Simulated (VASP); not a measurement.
# GaP (F-43m) in VASP: G0W0 quasiparticle levels with PBE

Aim: the G0W0 quasiparticle levels of GaP with PBE.

Program: VASP 6.6.1. These are calculated values, not measurements. Logs are shortened: lines on timing, memory, paths and dates and some standing lists are left out, and cuts for length are marked.

### Step 1. The cell of the first run

Symmetry: F-43m, No. 216, cubic system. Conventional cell: a = 5.451 Å, b = 5.451 Å, c = 5.451 Å, α = 90.00°, β = 90.00°, γ = 90.00°. Ga (site symmetry -43m) has 4 P at 2.36 Å within 3.1 Å. Within 3.1 Å of P (site symmetry -43m) lie 4 Ga at 2.36 Å.

### Step 2. G0W0 quasiparticle levels, PBE

POSCAR

```
GaP
1.0
    0.0000000000      2.7253992990      2.7253992990
    2.7253992990      0.0000000000      2.7253992990
    2.7253992990      2.7253992990      0.0000000000
Ga P
1 1
Direct
    0.0000000000      0.0000000000      0.0000000000
    0.2500000000      0.2500000000      0.2500000000
```

INCAR.step1

```
SYSTEM = GaP
  PREC = Accurate
  ENCUT = 500
  EDIFF = 1E-8
  ISMEAR = 0
  SIGMA = 0.01
  LREAL = .False.
  LASPH = .True.
  NELM = 80
  ALGO = Normal
  LWAVE = .True.
  LCHARG = .False.
  GGA = PE
```

INCAR.step2

```
SYSTEM = GaP
  PREC = Accurate
  ENCUT = 500
  EDIFF = 1E-8
  ISMEAR = 0
  SIGMA = 0.01
  LREAL = .False.
  LASPH = .True.
  NELM = 1
  ALGO = Exact
  LWAVE = .True.
  LCHARG = .False.
  GGA = PE
  NBANDS = 62
  LOPTICS = .True.
  ISTART = 1
```

INCAR.step3

```
SYSTEM = GaP
  PREC = Accurate
  ENCUT = 500
  EDIFF = 1E-8
  ISMEAR = 0
  SIGMA = 0.01
  LREAL = .False.
  LASPH = .True.
  ALGO = EVGW0
  LWAVE = .False.
  LCHARG = .False.
  GGA = PE
  NELMGW = 1
  NBANDS = 62
  ENCUTGW = 150.0
  NOMEGA = 48
  PRECFOCK = Fast
  ISTART = 1
  NBANDSGW = 17
```

KPOINTS

```
regular mesh
0
Gamma
  8 8 8
  0 0 0
```

Potentials or basis: VASP PAW PBE potentials, release 64 (Ga_d_GW, P_GW).

Started as:

```sh
> cat potpaw_PBE.64/Ga_d_GW/POTCAR potpaw_PBE.64/P_GW/POTCAR > POTCAR
> cp INCAR.step1 INCAR
> mpirun -np 1 vasp_std > vasp.out
> cp INCAR.step2 INCAR
> mpirun -np 1 vasp_std > vasp.out
> cp INCAR.step3 INCAR
> mpirun -np 1 vasp_std > vasp.out
```

OUTCAR:

```text
SYSTEM = GaP
   PREC = Accurate
   ENCUT = 500
   EDIFF = 1E-8
   ISMEAR = 0
   LREAL = .False.
   LASPH = .True.
   GGA = PE
   NELMGW = 1
   ENCUTGW = 150.0
   PRECFOCK = Fast
   ISTART = 1

 ion  position               nearest neighbor table
   1  0.000  0.000  0.000-   2 2.36   2 2.36   2 2.36   2 2.36
   2  0.250  0.250  0.250-   1 2.36   1 2.36   1 2.36   1 2.36

  LATTYP: Found a face centered cubic cell.
 ALAT       =     5.4507985980

  Lattice vectors:

 A1 = (   0.0000000000,   2.7253992990,   2.7253992990)
 A2 = (   2.7253992990,   0.0000000000,   2.7253992990)
 A3 = (   2.7253992990,   2.7253992990,   0.0000000000)

Analysis of symmetry for initial positions (statically):
=====================================================================
 Subroutine PRICEL returns:
 Original cell was already a primitive cell.

 Routine SETGRP: Setting up the symmetry group for a
 face centered cubic supercell.

 Subroutine GETGRP returns: Found 24 space group operations
 (whereof 24 operations were pure point group operations)
 out of a pool of 48 trial point group operations.

The static configuration has the point symmetry T_d .

Analysis of symmetry for dynamics (positions and initial velocities):
=====================================================================
 Subroutine PRICEL returns:
 Original cell was already a primitive cell.

 Routine SETGRP: Setting up the symmetry group for a
 face centered cubic supercell.

 Subroutine GETGRP returns: Found 24 space group operations
 (whereof 24 operations were pure point group operations)
 out of a pool of 48 trial point group operations.

The dynamic configuration has the point symmetry T_d .

 Subroutine INISYM returns: Found 24 space group operations
 (whereof 24 operations are pure point group operations),
 and found     1 'primitive' translations

----------------------------------------------------------------------------------------

                                     Primitive cell

  volume of cell :      40.4874

  direct lattice vectors                    reciprocal lattice vectors
     0.000000000  2.725399299  2.725399299    -0.183459356  0.183459356  0.183459356
     2.725399299  0.000000000  2.725399299     0.183459356 -0.183459356  0.183459356
     2.725399299  2.725399299  0.000000000     0.183459356  0.183459356 -0.183459356

  length of vectors
     3.854296652  3.854296652  3.854296652     0.317760926  0.317760926  0.317760926

  position of ions in fractional coordinates (direct lattice)
     0.000000000  0.000000000  0.000000000
     0.250000000  0.250000000  0.250000000

  ion indices of the primitive-cell ions
   primitive index   ion index
                 1           1
                 2           2

----------------------------------------------------------------------------------------

 KPOINTS: regular mesh

Automatic generation of k-mesh.
 Grid dimensions read from file:
 generate k-points for:    8    8    8

 Generating k-lattice:

  Cartesian coordinates                     Fractional coordinates (reciprocal lattice)
    -0.022932419  0.022932419  0.022932419     0.125000000  0.000000000  0.000000000
     0.022932419 -0.022932419  0.022932419     0.000000000  0.125000000  0.000000000
     0.022932419  0.022932419 -0.022932419     0.000000000  0.000000000  0.125000000

  Length of vectors
     0.039720116  0.039720116  0.039720116

  Shift w.r.t. Gamma in fractional coordinates (k-lattice)
     0.000000000  0.000000000  0.000000000

 Subroutine IBZKPT returns following result:
 ===========================================

 Found     29 irreducible k-points:

 Following reciprocal coordinates:
            Coordinates               Weight
  0.000000  0.000000  0.000000      1.000000
  0.125000  0.000000  0.000000      8.000000
  0.250000  0.000000  0.000000      8.000000
  0.375000  0.000000  0.000000      8.000000
  0.500000  0.000000  0.000000      4.000000
  0.125000  0.125000  0.000000      6.000000
[... 16 lines left out ...]
  0.500000  0.250000  0.125000     48.000000
 -0.375000  0.250000  0.125000     24.000000
 [... further k-points ...]
   k-points           NKPTS =     29   k-points in BZ     NKDIM =    512   number of bands    NBANDS=     62
   number of dos      NEDOS =    301   number of ions     NIONS =      2
   total plane-waves  NPLWV =  21952
   dimension x,y,z NGX =    28 NGY =   28 NGZ =   28
   dimension x,y,z NGXF=    56 NGYF=   56 NGZF=   56
   ions per type =               1   1
   NGX,Y,Z   is equivalent  to a cutoff of  12.08, 12.08, 12.08 a.u.
   NGXF,Y,Z  is equivalent  to a cutoff of  24.15, 24.15, 24.15 a.u.
 SYSTEM =  GaP
   PREC   = accura    normal or accurate (medium, high low for compatibility)
   ISTART =      1    job   : 0-new  1-cont  2-samecut
   ICHARG =      0    charge: 1-file 2-atom 10-const
   ISPIN  =      1    spin polarized calculation?
   LNONCOLLINEAR =      F non collinear calculations
   LSORBIT =      F    spin-orbit coupling
   LASPH  =      T    aspherical Exc in radial PAW
   ENCUT  =  500.0 eV  36.75 Ry    6.06 a.u.   7.03  7.03  7.03*2*pi/ulx,y,z
   NELM   =     60;   NELMIN=  2; NELMDL=  0     # of ELM steps
   EDIFF  = 0.1E-07   stopping-criterion for ELM
   LREAL  =      F    real-space projection
   EDIFFG = 0.1E-06   stopping-criterion for IOM
   NSW    =      0    number of steps for IOM
   IBRION =     -1    ionic relax: 0-MD 1-quasi-New 2-CG
   NFREE  =      0    steps in history (QN), initial steepest desc. (CG)
   ISIF   =      0    stress and relaxation
   ISYM   =      3    0-nonsym 1-usesym 2-fastsym
   POTIM  = 0.5000    time-step for ionic-motion
   TEBEG  =    0.0;   TEEND  =   0.0 temperature during run
   PSTRESS=    0.0 pullay stress
   NELECT =      18.0000    total number of electrons
   NUPDOWN=      -1.0000    fix difference up-down
   EMIN   =  10.00;   EMAX   =-10.00  energy-range for DOS
   EFERMI =   0.00;   METHOD = LEGACY
   ISMEAR =     0;   SIGMA  =   0.01  broadening in eV -4-tet -1-fermi 0-gaus
   EFERMI_NEDOS =   21; number of points for ismear=-14 and -15
   IALGO  =     38    algorithm
   IMIX   =      4    mixing-type and parameters
     AMIX     =   0.40;   BMIX     =  1.00
     AMIX_MAG =   1.60;   BMIX_MAG =  1.00
  volume/ion in A,a.u.               =      20.24       136.61
  Fermi-wavevector in a.u.,A,eV,Ry     =   1.249469  2.361154 21.241049  1.561173
  Thomas-Fermi vector in A             =   2.383508
   LORBIT       =      0    0 simple, 1 ext, 2 COOP (PROOUT), +10 PAW based schemes
   GGA     = PE    functional components
   LHFCALC =     T    Hartree Fock is set to
   PRECFOCK=fast      Normal, Fast or Accurate (Low or Medium for compatibility)
   ENCUT4O =  -1.0   cutoff for four orbital integrals eV
   NKREDX  =     1    reduce k-point grid by
   NKREDY  =     1    reduce k-point grid by
   NKREDZ  =     1    reduce k-point grid by
   AEXX    =    1.0000 exact exchange contribution
   HFSCREEN=    0.0000 screening length (either q_TF or 0.3 A-1)
   HFSCREENC=   0.0000 screening length for correlation (either q_TF or 0.3 A-1)
   ENCUTFOCK=  -1.0 apply spherical cutoff to Coloumb kernel
   IVDW    =     0    specifies the selected vdW correction
   LEPSILON=     F    determine dielectric tensor
   LRPA    =     F    only Hartree local field effects (RPA)
   LRPAFORCE           =     F    calculate RPA forces
   ENCUTGW             = 150.0    cutoff for response function in eV
   ENCUTGWSOFT         = 120.0    soft cutoff for Coulomb kernel in GW response function in eV
   ENCUTLF             =  -1.0    cutoff for local field effects
   NELMGW              =     1    number of iterations in solving QP/BSE equation
   NELMHF              =     1    number of iterations in the inner HF iteration
   NKREDLFX            =     1    NKREDLFY  =   1   NKREDLFZ  =   1
 non-spin polarized calculation
 Gauss-broadening in eV      SIGMA  =   0.01
  energy-cutoff  :      500.00
  volume of cell :       40.49
 maximum number of plane-waves:      1056
  NGX = 16; NGY = 16; NGZ = 16
   NGX = 13   NGY = 13   NGZ = 13
 maximum number of plane-waves:       176

 QP shifts <psi_nk| G(iteration)W_0 |psi_nk>: iteration 1
 for sc-GW calculations column KS-energies equals QP-energies in previous step
 and V_xc(KS)=  KS-energies - (<T + V_ion + V_H > + <T+V_H+V_ion>^1  + <V_x>^1)

 k-point   1 :       0.0000    0.0000    0.0000
  band No.  KS-energies  QP-energies   sigma(KS)   V_xc(KS)     V^pw_x(r,r')   Z            occupation Imag(sigma)

      1     -10.1881     -12.5104     -25.1078     -21.6800     -34.9934       0.6775       2.0000       0.2298
      2     -10.1881     -12.5104     -25.1078     -21.6800     -34.9934       0.6775       2.0000       0.2298
      3     -10.1881     -12.5104     -25.1078     -21.6800     -34.9934       0.6775       2.0000       0.2298
      4     -10.0887     -12.4554     -25.2784     -21.8049     -35.1359       0.6814       2.0000       0.1878
      5     -10.0887     -12.4554     -25.2784     -21.8049     -35.1359       0.6814       2.0000       0.1878
      6      -8.1337      -8.4628     -11.8833     -11.3655     -18.6867       0.6356       2.0000       1.0458
[... 9 lines left out ...]
     16      14.0853      14.5713     -10.1832     -10.8318      -5.0152       0.7494       0.0000      -0.2873
     17      16.8050      16.8616      -8.1819      -8.2563      -2.4738       0.7602       0.0000      -0.5250

 k-point   2 :       0.1250    0.0000    0.0000
  band No.  KS-energies  QP-energies   sigma(KS)   V_xc(KS)     V^pw_x(r,r')   Z            occupation Imag(sigma)

      1     -10.2020     -12.5069     -25.0013     -21.5984     -34.8733       0.6773       2.0000       0.2382
      2     -10.1837     -12.5074     -25.1175     -21.6892     -35.0046       0.6778       2.0000       0.2295
      3     -10.1837     -12.5074     -25.1175     -21.6892     -35.0046       0.6778       2.0000       0.2295
      4     -10.0890     -12.4532     -25.2772     -21.8042     -35.1356       0.6807       2.0000       0.1880
      5     -10.0890     -12.4532     -25.2772     -21.8042     -35.1356       0.6807       2.0000       0.1880
      6      -7.9315      -8.2808     -12.0214     -11.4782     -18.7640       0.6432       2.0000       1.0236
[... 9 lines left out ...]
     16      14.0684      14.2932      -8.3112      -8.6058      -2.9397       0.7629       0.0000      -0.3402
     17      16.1582      16.1523      -7.9564      -7.9486      -2.3868       0.7604       0.0000      -0.4706

 k-point   3 :       0.2500    0.0000    0.0000
  band No.  KS-energies  QP-energies   sigma(KS)   V_xc(KS)     V^pw_x(r,r')   Z            occupation Imag(sigma)

      1     -10.2325     -12.5030     -24.8047     -21.4503     -34.6534       0.6769       2.0000       0.2534
      2     -10.1737     -12.5004     -25.1391     -21.7074     -35.0277       0.6780       2.0000       0.2284
      3     -10.1737     -12.5004     -25.1391     -21.7074     -35.0277       0.6780       2.0000       0.2284
      4     -10.0879     -12.4523     -25.2790     -21.8069     -35.1405       0.6810       2.0000       0.1886
      5     -10.0879     -12.4523     -25.2790     -21.8069     -35.1405       0.6810       2.0000       0.1886
      6      -7.3586      -7.7444     -12.3314     -11.7448     -18.8904       0.6577       2.0000       0.9636
[... 9 lines left out ...]
     16      14.2875      14.3376      -7.8867      -7.9523      -2.5291       0.7641       0.0000      -0.3455
     17      17.4502      17.6841      -8.8029      -9.1146      -2.9503       0.7506       0.0000      -0.5729

 k-point   4 :       0.3750    0.0000    0.0000
  band No.  KS-energies  QP-energies   sigma(KS)   V_xc(KS)     V^pw_x(r,r')   Z            occupation Imag(sigma)

      1     -10.2596     -12.5033     -24.6643     -21.3444     -34.4975       0.6758       2.0000       0.2648
      2     -10.1661     -12.4963     -25.1528     -21.7182     -35.0400       0.6784       2.0000       0.2267
      3     -10.1661     -12.4963     -25.1528     -21.7182     -35.0400       0.6784       2.0000       0.2267
      4     -10.0843     -12.4535     -25.2890     -21.8175     -35.1562       0.6825       2.0000       0.1897
      5     -10.0843     -12.4535     -25.2890     -21.8175     -35.1562       0.6825       2.0000       0.1897
      6      -6.5598      -6.9678     -12.7336     -12.1289     -19.0462       0.6748       2.0000       0.8761
[... 374 lines left out ...]
      3     -10.1579     -12.4989     -25.1763     -21.7377     -35.0684       0.6808       2.0000       0.2268
      4     -10.0999     -12.4492     -25.2384     -21.7728     -35.0931       0.6779       2.0000       0.1903
      5     -10.0800     -12.4564     -25.2931     -21.8219     -35.1596       0.6846       2.0000       0.1880
      6      -6.8714      -7.2675     -12.5042     -11.9105     -18.8994       0.6671       2.0000       0.9113
[... 9 lines left out ...]
     16      16.7718      17.0641      -9.0738      -9.4640      -3.1379       0.7492       0.0000      -0.5738
     17      17.6423      17.8034      -8.6250      -8.8401      -2.8074       0.7489       0.0000      -0.5517

 k-point  23 :       0.5000    0.2500    0.1250
  band No.  KS-energies  QP-energies   sigma(KS)   V_xc(KS)     V^pw_x(r,r')   Z            occupation Imag(sigma)

      1     -10.2712     -12.5055     -24.6455     -21.3374     -34.4843       0.6754       2.0000       0.2674
      2     -10.1581     -12.4985     -25.1731     -21.7325     -35.0602       0.6802       2.0000       0.2247
      3     -10.1489     -12.4933     -25.1930     -21.7537     -35.0872       0.6817       2.0000       0.2258
      4     -10.0978     -12.4515     -25.2450     -21.7795     -35.1033       0.6792       2.0000       0.1907
      5     -10.0802     -12.4538     -25.2921     -21.8220     -35.1603       0.6840       2.0000       0.1884
      6      -6.1191      -6.5243     -12.8575     -12.2607     -19.0195       0.6791       2.0000       0.8233
[... 9 lines left out ...]
     16      17.1291      17.4936      -9.5596     -10.0481      -3.6093       0.7462       0.0000      -0.5735
     17      17.7777      18.1222      -9.6359     -10.0992      -3.4890       0.7436       0.0000      -0.6635

 k-point  24 :      -0.3750    0.2500    0.1250
  band No.  KS-energies  QP-energies   sigma(KS)   V_xc(KS)     V^pw_x(r,r')   Z            occupation Imag(sigma)

      1     -10.2769     -12.5036     -24.6188     -21.3172     -34.4557       0.6744       2.0000       0.2701
      2     -10.1576     -12.4989     -25.1729     -21.7318     -35.0586       0.6804       2.0000       0.2238
      3     -10.1457     -12.4933     -25.1990     -21.7583     -35.0931       0.6823       2.0000       0.2251
      4     -10.0942     -12.4533     -25.2574     -21.7904     -35.1193       0.6804       2.0000       0.1909
      5     -10.0820     -12.4517     -25.2900     -21.8188     -35.1582       0.6827       2.0000       0.1887
      6      -5.6652      -6.0707     -13.1640     -12.5697     -19.2092       0.6823       2.0000       0.7678
[... 9 lines left out ...]
     16      16.8178      17.2507     -10.0337     -10.6167      -3.9789       0.7424       0.0000      -0.5826
     17      17.6025      17.9242      -9.4261      -9.8564      -3.3795       0.7476       0.0000      -0.6440

 [... further k-points ...]
```

Run time: 15 min. Hardware: 1 thread of Intel Xeon 6975P-C (Granite Rapids), shared host; peak memory 1.1 GiB.

What came out:

```yaml
Quasiparticle_gap: 2.10 eV
Least_direct_quasiparticle_gap: 2.75 eV
Band_gap_of_the_starting_levels_on_the_mesh: 1.64 eV
Least_direct_gap_of_the_starting_levels_on_the_mesh: 1.82 eV
```

Caveat: bands, screening cutoff and mesh are small and nothing is extrapolated, so the quasiparticle values aren't converged.
